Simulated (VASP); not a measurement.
Here is a VASP 6.6.1 calculation.

The input INCAR:

```
PREC = Accurate
ENCUT = 600
EDIFF = 1E-6
ISMEAR = 0
SIGMA = 0.1
LREAL = F
LASPH = T
NELM = 80
ALGO = Normal
ISIF = 3
LWAVE = F
LCHARG = F
GGA = PE
IBRION = 2
NSW = 100
EDIFFG = -0.01
```

Contents of KPOINTS:

```
Automatic mesh
0
Gamma
  12 12 6
```

File POSCAR:

```
NaHfO
1.0
    4.0986383000      0.0000000000      0.0000000000
   -2.0493191500      3.5495248900      0.0000000000
    0.0000000000      0.0000000000      6.8200209500
Na Hf O
2 2 2
Direct
    0.0000000000      0.0000000000      0.5000000000
    0.0000000000      0.0000000000      0.0000000000
    0.3333333300      0.6666666700      0.2500000000
    0.6666666700      0.3333333300      0.7500000000
    0.3333333300      0.6666666700      0.7500000000
    0.6666666700      0.3333333300      0.2500000000
```

Potentials or basis: VASP PAW PBE potentials, release 64 (Na_pv, Hf_pv, O).

Run with:

```sh
$ cat potpaw_PBE.64/Na_pv/POTCAR potpaw_PBE.64/Hf_pv/POTCAR potpaw_PBE.64/O/POTCAR > POTCAR
$ mpirun -np 1 vasp_std > vasp.out
```

Predict the band gap on the k mesh.

zero (bands 23 and 24 overlap by 1.63 eV).

Estimate the relaxed cell.

a = 3.556 Å, b = 3.556 Å, c = 10.435 Å, α = 90.00°, β = 90.00°, γ = 120.00°.

Final structure:
```xyz
6
Lattice="3.5562 0.0000 0.0000 -1.7781 3.0798 0.0000 0.0000 0.0000 10.4349" Properties=species:S:1:pos:R:3 pbc="T T T"
Na    0.0000    0.0000    5.2175
Na    0.0000    0.0000    0.0000
Hf    0.0000    2.0532    2.6087
Hf    1.7781    1.0266    7.8262
O     0.0000    2.0532    7.8262
O     1.7781    1.0266    2.6087
```

Caveat: spin-orbit coupling is left out, which moves the levels of the heavy elements.

The PBE cell relaxation behind this (6 atoms in its input) took 44 min of wall time on one MPI rank of Intel Xeon Platinum 8488C (Sapphire Rapids). The host was shared with other jobs.
